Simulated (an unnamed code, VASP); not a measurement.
This is a calculation of AlCo3 for the unnamed code.

input.yaml

```yaml
crystal:
  lattice:
    - [3.5986238423, 0.0, 0.0]
    - [0.0, 3.5986238423, 0.0]
    - [0.0, 0.0, 3.5986238423]
  atoms:
    - { symbol: Co, position: [0.0, 0.5, 0.5], spin: 2.0 }
    - { symbol: Co, position: [0.5, 0.0, 0.5], spin: 2.0 }
    - { symbol: Co, position: [0.5, 0.5, 0.0], spin: 2.0 }
    - { symbol: Al, position: [0.0, 0.0, 0.0] }
kpoints:
  mp_grid: { grid: [8, 8, 8] }
scf:
  occupations: { method: fermi_dirac, width: 0.05 }
hamiltonian:
  xc: pbesol
  pseudopotentials: { kind: all_electron, lapw: { basis_error: 0.001 } }
magnetization:
  spin_polarized: true
output:
  forces: true
  stress: true
  eigenvalues: true
```

Potentials or basis: all-electron LAPW, scalar-relativistic.

Launch:

```bash
$ dft run input.yaml --threads 4 --pin off --max-ram 12288MiB --backend cpu --events-out ev --progress --plain --runs-dir out
```

Task: Set up the same calculation for VASP 6.6.1. Potentials there: VASP PAW PBE potentials, release 64 (Co, Al).

Result: As run (the cutoff follows the program's own potentials):

Contents of INCAR:

```
SYSTEM = AlCo3
ALGO = Normal ; EDIFF = 1E-6
ENCUT = 520 ; GGA = PS
ISIF = 2 ; ISMEAR = -1
ISPIN = 2 ; LASPH = .TRUE.
LCHARG = .FALSE. ; LMAXMIX = 4
LORBIT = 11 ; LREAL = .FALSE.
LWAVE = .FALSE. ; MAGMOM = 2 2 2 0
NBANDS = 27 ; NELM = 150
PREC = Accurate ; SIGMA = 0.05
```

The input KPOINTS:

```
k-points
0
G
  8 8 8
  0 0 0
```

The input POSCAR:

```
AlCo3
1.0
    3.5986238423      0.0000000000      0.0000000000
    0.0000000000      3.5986238423      0.0000000000
    0.0000000000      0.0000000000      3.5986238423
Co Al
3 1
Direct
    0.0000000000      0.5000000000      0.5000000000
    0.5000000000      0.0000000000      0.5000000000
    0.5000000000      0.5000000000      0.0000000000
    0.0000000000      0.0000000000      0.0000000000
```

Potentials or basis: VASP PAW PBE potentials, release 64 (Co, Al).

The run is started by

```console
$ cat potpaw_PBE.64/Co/POTCAR potpaw_PBE.64/Al/POTCAR > POTCAR
$ mpirun -np 1 vasp_std > vasp.out
```

Both were run:

|  | VASP | unnamed code | unnamed code less VASP |
| --- | --- | --- | --- |
| gap on the k mesh at the Fermi level (eV) | none | none | - |
| pressure (GPa) | -10.9 | -10.8 | +0.11 |
| net moment per atom (μB) | 0.96 | 0.97 | +0.007 |
| size of the moment on the site where the two differ most (μB) | 0.04 | 0.08 | +0.042 |

VASP's potentials were made for PBE, not for PBEsol. Site moments also hang on the region over which each program counts them. A gap of «none» marks a metal or a gap that the smearing closes. The unnamed code ran all-electron here, and VASP with PAW potentials.

Cost of the runs:

|  | unnamed code | VASP |
| --- | --- | --- |
| wall time | 19 s | not given |
| run on | 4 threads | 1 core |
| processor | Arm Neoverse V1 | AMD EPYC 7R43 (Zen 3) |
| launch command | `dft run input.yaml --threads 4 --pin off --max-ram 12288MiB --backend cpu --events-out ev --progress --plain --runs-dir out` | `mpirun -np 1 vasp_std > vasp.out` |

Each run was timed once on a shared host, so it is rough. A run may also have computed things that aren't shown. The unnamed code was a development build.
